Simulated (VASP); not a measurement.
# ZnO (P6_3mc) in VASP: further runs

Runs on ZnO. Level: PBE. Tasks: single point.

Everything below comes from runs of VASP 6.6.1. Logs are shortened: lines on timing, memory, paths and dates and some standing lists are left out, and cuts for length are marked.

**1. The cell of the first run**

It takes space group P6_3mc (No. 186, hexagonal). The conventional cell has a = 3.280 Å, b = 3.280 Å, c = 5.294 Å, α = 90.00°, β = 90.00°, γ = 120.00°. Within 2.6 Å of Zn (site symmetry 3m) lie 4 O at 2.00 to 2.01 Å. Within 2.6 Å of O (site symmetry 3m) lie 4 Zn at 2.00 to 2.01 Å.

**2. Single point, PBE**

INCAR reads:

```
PREC = Accurate
ENCUT = 600
EDIFF = 1E-6
ISMEAR = 0
SIGMA = 0.01
LREAL = F
LASPH = T
NELM = 120
ALGO = Normal
ISIF = 2
LWAVE = F
LCHARG = F
GGA = PE
NBANDS = 86
GGA_COMPAT = F
```

KPOINTS reads:

```
Automatic mesh
0
Gamma
  2 2 3
```

POSCAR reads:

```
ZnO
1.0
    6.5598299841     -0.0000000014      0.0000000000
   -3.2799149908      5.6809794115      0.0000000000
    0.0000000000      0.0000000000      5.2940484800
Zn O
8 8
Direct
    0.3333333333      0.1666666667      0.5006132100
    0.1666666667      0.3333333333      0.0006132100
    0.3333333333      0.6666666667      0.5006132100
    0.1666666667      0.8333333333      0.0006132100
    0.8333333333      0.1666666667      0.5006132100
    0.6666666667      0.3333333333      0.0006132100
    0.8333333333      0.6666666667      0.5006132100
    0.6666666667      0.8333333333      0.0006132100
    0.3333333333      0.1666666667      0.8796967900
    0.1666666667      0.3333333333      0.3796967900
    0.3333333333      0.6666666667      0.8796967900
    0.1666666667      0.8333333333      0.3796967900
    0.8333333333      0.1666666667      0.8796967900
    0.6666666667      0.3333333333      0.3796967900
    0.8333333333      0.6666666667      0.8796967900
    0.6666666667      0.8333333333      0.3796967900
```

Potentials or basis: VASP PAW PBE potentials, release 64 (Zn, O).

Command:

```console
$ cat potpaw_PBE.64/Zn/POTCAR potpaw_PBE.64/O/POTCAR > POTCAR
$ mpirun -np 1 vasp_std > vasp.out
```

OUTCAR:

```text
PREC = Accurate
   ENCUT = 600
   EDIFF = 1E-6
   ISMEAR = 0
   LREAL = F
   LASPH = T
   NELM = 120
   ISIF = 2
   GGA = PE

 ion  position               nearest neighbor table
   1  0.333  0.167  0.501-  10 2.00  14 2.00  12 2.00   9 2.01
   2  0.167  0.333  0.001-   9 2.00  13 2.00  11 2.00  10 2.01
   3  0.333  0.667  0.501-  12 2.00  16 2.00  10 2.00  11 2.01
   4  0.167  0.833  0.001-  11 2.00  15 2.00   9 2.00  12 2.01
   5  0.833  0.167  0.501-  14 2.00  10 2.00  16 2.00  13 2.01
   6  0.667  0.333  0.001-  13 2.00   9 2.00  15 2.00  14 2.01
[... 8 lines left out ...]
  15  0.833  0.667  0.880-   8 2.00   4 2.00   6 2.00   7 2.01
  16  0.667  0.833  0.380-   7 2.00   3 2.00   5 2.00   8 2.01
[... 7 lines left out ...]
 A1 = (   6.5598299841,  -0.0000000014,   0.0000000000)
 A2 = (  -3.2799149908,   5.6809794115,   0.0000000000)
 A3 = (   0.0000000000,   0.0000000000,   5.2940484800)

Analysis of symmetry for initial positions (statically):
=====================================================================
 Subroutine PRICEL returns following result:

  LATTYP: Found a hexagonal cell.
 ALAT       =     3.2799149921
 C/A-ratio  =     1.6140810030

  Lattice vectors:

 A1 = (   3.2799149920,  -0.0000000007,   0.0000000000)
 A2 = (  -1.6399574954,   2.8404897058,   0.0000000000)
 A3 = (   0.0000000000,   0.0000000000,   5.2940484800)

   4 primitive cells build up your supercell.

 Routine SETGRP: Setting up the symmetry group for a
 hexagonal supercell.

 Subroutine GETGRP returns: Found 12 space group operations
 (whereof  6 operations were pure point group operations)
 out of a pool of 24 trial point group operations.

The static configuration has the point symmetry C_3v.
 The point group associated with its full space group is C_6v.

Analysis of symmetry for dynamics (positions and initial velocities):
=====================================================================
 Subroutine PRICEL returns following result:

  LATTYP: Found a hexagonal cell.
 ALAT       =     3.2799149921
 C/A-ratio  =     1.6140810030

  Lattice vectors:

 A1 = (   3.2799149920,  -0.0000000007,   0.0000000000)
 A2 = (  -1.6399574954,   2.8404897058,   0.0000000000)
 A3 = (   0.0000000000,   0.0000000000,   5.2940484800)

   4 primitive cells build up your supercell.

 Routine SETGRP: Setting up the symmetry group for a
[... 91 lines left out ...]
   LREAL  =      F    real-space projection
   EDIFFG = 0.1E-04   stopping-criterion for IOM
   NSW    =      0    number of steps for IOM
   IBRION =     -1    ionic relax: 0-MD 1-quasi-New 2-CG
   NFREE  =      0    steps in history (QN), initial steepest desc. (CG)
   ISIF   =      2    stress and relaxation
   ISYM   =      2    0-nonsym 1-usesym 2-fastsym
   POTIM  = 0.5000    time-step for ionic-motion
   TEBEG  =    0.0;   TEEND  =   0.0 temperature during run
   PSTRESS=    0.0 pullay stress
   NELECT =     144.0000    total number of electrons
   NUPDOWN=      -1.0000    fix difference up-down
   EMIN   =  10.00;   EMAX   =-10.00  energy-range for DOS
   EFERMI =   0.00;   METHOD = LEGACY
   ISMEAR =     0;   SIGMA  =   0.01  broadening in eV -4-tet -1-fermi 0-gaus
   EFERMI_NEDOS =   21; number of points for ismear=-14 and -15
   IALGO  =     38    algorithm
   IMIX   =      4    mixing-type and parameters
     AMIX     =   0.40;   BMIX     =  1.00
     AMIX_MAG =   1.60;   BMIX_MAG =  1.00
  volume/ion in A,a.u.               =      12.33        83.21
  Fermi-wavevector in a.u.,A,eV,Ry     =   1.473990  2.785436 29.560635  2.172645
  Thomas-Fermi vector in A             =   2.588816
   LORBIT       =      0    0 simple, 1 ext, 2 COOP (PROOUT), +10 PAW based schemes
   GGA     = PE    functional components
   LHFCALC =     F    Hartree Fock is set to
   AEXX    =    0.0000 exact exchange contribution
   IVDW    =     0    specifies the selected vdW correction
   LEPSILON=     F    determine dielectric tensor
   LRPA    =     F    only Hartree local field effects (RPA)
 non-spin polarized calculation
 Gauss-broadening in eV      SIGMA  =   0.01
  energy-cutoff  :      600.00
  volume of cell :      197.29
 maximum number of plane-waves:      6620
 NGX is ok and might be reduce to    54

 number of electron     144.0000054 magnetization

 Free energy of the ion-electron system (eV)
  ---------------------------------------------------
  ext. energy  EPLUGINS =         0.00000000
  ---------------------------------------------------
  free energy    TOTEN  =       -71.36297025 eV

  energy without entropy =      -71.36297025  energy(sigma->0) =      -71.36297025

 E-fermi :   0.9793     XC(G=0): -10.7185

 val. band max:        0.9054459185   @ k =   0.0000   0.0000   0.0000
 cond. band min:       1.6250824801   @ k =   0.0000   0.0000   0.0000
 fundamental gap:      0.7196365616
 Fermi energy:         0.9792559622

 k-point     1 :       0.0000    0.0000    0.0000
  band No.  band energies     occupation
      1     -16.9095      2.00000
      2     -16.2725      2.00000
      3     -16.2725      2.00000
      4     -16.2725      2.00000
      5     -16.2419      2.00000
      6     -16.0677      2.00000
[... 337 lines left out ...]
     83       9.4604      0.00000
     84       9.4604      0.00000
 [bands above 84 left out]

------------------------ aborting loop because EDIFF is reached ----------------------------------------

  FORCE on cell =-STRESS in cart. coord.  units (eV):
  Direction    XX          YY          ZZ          XY          YZ          ZX
  --------------------------------------------------------------------------------------
  -------------------------------------------------------------------------------------
  Total        0.9804857      0.9804857      0.6563985      0.0000000      0.0000000      0.0000000
  in kB        7.9624758      7.9624758      5.3305799      0.0000000      0.0000000      0.0000000
  external PRESSURE =       7.0851772 kB  Pullay stress =       0.0000000 kB

 VOLUME and BASIS-vectors are now :
 -----------------------------------------------------------------------------
  energy-cutoff  :      600.00
  volume of cell :      197.29
      direct lattice vectors                 reciprocal lattice vectors
     6.559829984 -0.000000001  0.000000000     0.152442975  0.088012993  0.000000000
    -3.279914991  5.680979412  0.000000000     0.000000000  0.176025986  0.000000000
     0.000000000  0.000000000  5.294048480     0.000000000  0.000000000  0.188891357

 POSITION                                       TOTAL-FORCE (eV/Angst)
 -----------------------------------------------------------------------------------
      1.63996      0.94683      2.65027        -0.000000      0.000000      0.004325
      0.00000      1.89366      0.00325        -0.000000     -0.000000      0.004325
      0.00000      3.78732      2.65027        -0.000000      0.000000      0.004325
     -1.63996      4.73415      0.00325         0.000000      0.000000      0.004325
      4.91987      0.94683      2.65027        -0.000000      0.000000      0.004325
      3.27991      1.89366      0.00325        -0.000000      0.000000      0.004325
[... 8 lines left out ...]
      3.27991      3.78732      4.65716         0.000000      0.000000     -0.004325
      1.63996      4.73415      2.01013         0.000000     -0.000000     -0.004325
 -----------------------------------------------------------------------------------
    total drift:                                0.000001      0.000001     -0.002935

  FREE ENERGIE OF THE ION-ELECTRON SYSTEM (eV)
  ---------------------------------------------------
  free  energy   TOTEN  =       -71.3629702459 eV

  energy  without entropy=      -71.3629702459  energy(sigma->0) =      -71.36297025
```

It took 5.2 min on 1 thread of Intel Xeon 8481C, shared host; peak memory 0.35 GiB.

Results:

```yaml
Free_energy: -71.3630 eV
Pressure: 0.7 GPa
Largest_force: 0.004 eV/Å
Band_gap_on_the_k_mesh: 0.72 eV
```

Forces in eV/Å, atoms in the order of the input:
```
Zn   0.000  0.000  0.004
Zn   0.000  0.000  0.004
Zn   0.000  0.000  0.004
Zn   0.000  0.000  0.004
Zn   0.000  0.000  0.004
Zn   0.000  0.000  0.004
Zn   0.000  0.000  0.004
Zn   0.000  0.000  0.004
O    0.000  0.000 -0.004
O    0.000  0.000 -0.004
O    0.000  0.000 -0.004
O    0.000  0.000 -0.004
O    0.000  0.000 -0.004
O    0.000  0.000 -0.004
O    0.000  0.000 -0.004
O    0.000  0.000 -0.004
```

Levels at points of the mesh, in eV from the valence-band top:
| k point | band 69 | band 70 | band 71 | band 72 | band 73 | band 74 | band 75 | band 76 |
| --- | --- | --- | --- | --- | --- | --- | --- | --- |
| (0.00, 0.00, 0.00) | -0.75 | -0.08 | 0.00 | 0.00 | 0.72 | 5.08 | 5.61 | 5.61 |
| (0.50, 0.00, 0.00) | -0.48 | -0.48 | -0.38 | -0.38 | 3.17 | 3.17 | 5.72 | 5.72 |

Caveat: the k points lie up to 0.55 Å⁻¹ apart; semilocal functionals underestimate gaps, and a narrow one can read as zero.

**3. Single point, PBE**

INCAR reads:

```
SYSTEM = ZnO
ALGO = Normal
EDIFF = 1E-6
ENCUT = 600
GGA = PE
GGA_COMPAT = .FALSE.
ISIF = 2
ISMEAR = -1
LASPH = .TRUE.
LCHARG = .FALSE.
LREAL = .FALSE.
LWAVE = .FALSE.
NBANDS = 86
NELM = 120
PREC = Accurate
SIGMA = 0.01
```

KPOINTS reads:

```
k-points
0
G
  2 2 3
  0 0 0
```

POSCAR is that of step 2.

Potentials or basis: VASP PAW PBE potentials, release 64 (Zn, O).

Command:

```console
$ cat potpaw_PBE.64/Zn/POTCAR potpaw_PBE.64/O/POTCAR > POTCAR
$ mpirun -np 1 vasp_std > vasp.out
```

Wall time 4.4 min (1 thread of Intel Xeon 8481C, shared host); peak memory 0.35 GiB.

The run converged. Its results:

```
Free energy            : -71.3630 eV
Pressure               : 0.7 GPa
Largest force          : 0.004 eV/Å
Band gap on the k mesh : 0.72 eV
```

Forces in eV/Å, atoms in the order of the input:
```
Zn   0.000  0.000  0.004
Zn   0.000  0.000  0.004
Zn   0.000  0.000  0.004
Zn   0.000  0.000  0.004
Zn   0.000  0.000  0.004
Zn   0.000  0.000  0.004
Zn   0.000  0.000  0.004
Zn   0.000  0.000  0.004
O    0.000  0.000 -0.004
O    0.000  0.000 -0.004
O    0.000  0.000 -0.004
O    0.000  0.000 -0.004
O    0.000  0.000 -0.004
O    0.000  0.000 -0.004
O    0.000  0.000 -0.004
O    0.000  0.000 -0.004
```

Stress tensor (GPa, compression positive):
```
0.80 0.00 0.00
0.00 0.80 0.00
0.00 0.00 0.53
```

Levels at points of the mesh, in eV from the valence-band top:
| k point | band 68 | band 69 | band 70 | band 71 | band 72 | band 73 | band 74 | band 75 | band 76 | band 77 |
| --- | --- | --- | --- | --- | --- | --- | --- | --- | --- | --- |
| (0.00, 0.00, 0.00) | -0.75 | -0.75 | -0.08 | 0.00 | 0.00 | 0.72 | 5.08 | 5.61 | 5.61 | 5.61 |
| (0.50, 0.00, 0.00) | -1.18 | -0.48 | -0.48 | -0.38 | -0.38 | 3.17 | 3.17 | 5.72 | 5.72 | 6.85 |

Caveat: the k points lie up to 0.55 Å⁻¹ apart; semilocal functionals underestimate gaps, and a narrow one can read as zero.
